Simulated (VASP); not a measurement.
MoSe2: single point with PBE+D3(BJ)

The system is MoSe2, a slab with vacuum.

```
Se Mo
1.0
     3.32600    0.00000    0.00000
    -1.66300    2.88040    0.00000
     0.00000    0.00000   32.68329
Se Mo
2 1
Direct
  0.33333 0.66667 0.45051
  0.33333 0.66667 0.54946
  0.00000 0.00000 0.49999
```

```json
{
  "Program": "VASP 6.6.1",
  "Task": "single point",
  "Functional": "PBE",
  "Dispersion": "D3(BJ)",
  "Potentials or basis": "VASP PAW PBE potentials, release 64 (Se, Mo_sv)",
  "Cutoff": "400 eV",
  "k mesh": "9 × 9 × 1",
  "Occupations": "gaussian, width 0.02 eV",
  "Spin": "no spin polarisation",
  "Dipole correction": "yes",
  "Further INCAR settings": "ALGO = Normal; EDIFF = 1e-06; NBANDS = 20; NELMDL = -8"
}
```

The largest force is 0.782 eV/Å, the band gap on the k mesh is 1.36 eV and the dispersion energy per atom is -0.342 eV. The ionisation potential of the upper face is 5.44 eV.

Forces on the atoms (eV/Å):
```
Se   0.000  0.000 -0.782
Se   0.000  0.000  0.782
Mo   0.000  0.000  0.000
```

Levels at points of the mesh, in eV from the valence-band top:
| k point | band 11 | band 12 | band 13 | band 14 | band 15 | band 16 |
| --- | --- | --- | --- | --- | --- | --- |
| (0.00, 0.00, 0.00) | -1.29 | -1.29 | -0.03 | 2.91 | 2.91 | 3.25 |

It took 93 s on 1 thread of Intel(R) Xeon(R) Platinum 8259CL CPU @ 2.50GHz (Skylake/Cascade Lake), on a shared host, peak memory 0.36 GiB.
